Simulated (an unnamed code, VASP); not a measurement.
**SiC: VASP beside the unnamed code**

The input INCAR:

```
PREC = Accurate
ENCUT = 520
EDIFF = 1E-6
ISMEAR = 0
SIGMA = 0.05
LREAL = False
LASPH = True
NELM = 60
ALGO = Normal
ISIF = 2
LWAVE = False
LCHARG = False
GGA = CA
NBANDS = 16
```

KPOINTS

```
Automatic mesh
0
Gamma
  12 12 6
```

File POSCAR:

```
SiC
1.0
    3.0759982064      0.0000000000      0.0000000000
   -1.5379991032      2.6638925888      0.0000000000
    0.0000000000      0.0000000000      5.0480000000
Si C
2 2
Direct
    0.2840633288      0.5681266575      0.0000000000
    0.7159366712      0.4318733425      0.5000000000
    0.3780352896      0.7560705792      0.3850000000
    0.6219647104      0.2439294208      0.8850000000
```

Input for the unnamed code:

```yaml
crystal:
  lattice:
    - [3.0759982064, 0.0, 0.0]
    - [-1.5379991032, 2.6638925888, 0.0]
    - [0.0, 0.0, 5.048]
  atoms:
    - { symbol: Si, position: [0.2840633288, 0.5681266575, 0.0] }
    - { symbol: Si, position: [0.7159366712, 0.4318733425, 0.5] }
    - { symbol: C, position: [0.3780352896, 0.7560705792, 0.385] }
    - { symbol: C, position: [0.6219647104, 0.2439294208, 0.885] }
basis:
  ecutwfc: 420
kpoints:
  mp_grid: { grid: [12, 12, 6] }
hamiltonian:
  xc: lda
scf:
  occupations: { method: gaussian, width: 0.05 }
output:
  forces: true
  stress: true
  eigenvalues: true
```

Change from the starting cell: mode 4 (262.2 1/cm) frozen in, largest displacement +0.263 Å.

Alike in both runs: task single point; functional LDA; k mesh 12 × 12 × 6; occupations gaussian, width 0.05 eV; no spin polarisation.

|  | VASP | unnamed code |
| --- | --- | --- |
| version | VASP 6.6.1 | unnamed code |
| potentials or method | VASP PAW LDA potentials, release 64 (Si, C) | scalar-relativistic, plane waves, PAW |
| plane-wave cutoff (eV) | 520 | 420 |
| valence electrons in the cell | 16 | 16 |

VASP gave:

- gap on the k mesh at the Fermi level (eV): 1.47
- least direct gap on the mesh (eV): 3.80
- pressure (GPa): -4.9
- traceless stress, the component that is largest in VASP (GPa): 1.57
- rms of the force components (eV/Å): 0.858

Task: What did the unnamed code give for the same quantities?

Result: gap on the k mesh at the Fermi level (eV): 1.48; least direct gap on the mesh (eV): 3.81; pressure (GPa): -5.2; traceless stress, the component that is largest in VASP (GPa): 1.55; rms of the force components (eV/Å): 0.858.

LDA's correlation is that of Perdew and Zunger in VASP and of Perdew and Wang (1992) in the unnamed code. Atom by atom the forces differ by 0.002 eV/Å (rms over components).

Time and hardware:

- unnamed code: 5.9 s of wall time on 2 threads of an Intel Xeon Platinum 8259CL (Skylake/Cascade Lake), started by `dft run input.yaml --threads 2 --pin off --max-ram 5120MiB --backend cpu --events-out ev --progress --plain --runs-dir out`.

Each run was timed once on a shared host, so it is rough. A time includes anything else that the run computed. The unnamed code was a development build. These times show the scale of the cost.
